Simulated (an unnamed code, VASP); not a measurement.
## One calculation of Si2Mo, two programs

```
Si Mo
1.0
    -1.69796    1.69796    3.53230
     1.69796   -1.69796    3.53230
     1.69796    1.69796   -3.53230
Si Mo
2 1
Direct
  0.33510 0.33510 0.00000
  0.66490 0.66490 0.00000
  0.00000 0.00000 0.00000
```

Alike in both runs: task single point; functional PBE; k mesh 22 × 22 × 22; occupations gaussian, width 0.15 eV; no spin polarisation.

```csv
,VASP,unnamed code
version,VASP 6.6.1,unnamed code
potentials or method,"VASP PAW PBE potentials, release 64 (Si, Mo_sv)","scalar-relativistic, plane waves, PAW"
plane-wave cutoff (eV),520,420
valence electrons in the cell,22,22
```

The unnamed code gave:

```
gap on the k mesh at the Fermi level (eV)                     : none
pressure (GPa)                                                : 9.8
traceless stress, the component that is largest in VASP (GPa) : 47.23
rms of the force components (eV/Å)                            : 0.104
```

Problem. Estimate VASP's values.

Solution. gap on the k mesh at the Fermi level (eV): none; pressure (GPa): 9.9; traceless stress, the component that is largest in VASP (GPa): 47.19; rms of the force components (eV/Å): 0.110.

Atom by atom the forces differ by 0.006 eV/Å (rms over components). A gap of «none» marks a metal or a gap that the smearing closes.

How long it took:

|  | VASP | unnamed code |
| --- | --- | --- |
| wall time | not given | 23 s |
| run on | 1 core | 1 thread |
| processor | AMD EPYC 9R45 (Zen 5) | Arm Neoverse V2 |
| launch command | `mpirun -np 1 vasp_std > vasp.out` | `dft run input.yaml --threads 1 --pin off --max-ram 2560MiB --backend cpu --events-out ev --progress --plain --runs-dir out` |

Each time is that of a single run on a shared host, so it is rough. A time includes anything else that the run computed. The unnamed code was a development build.
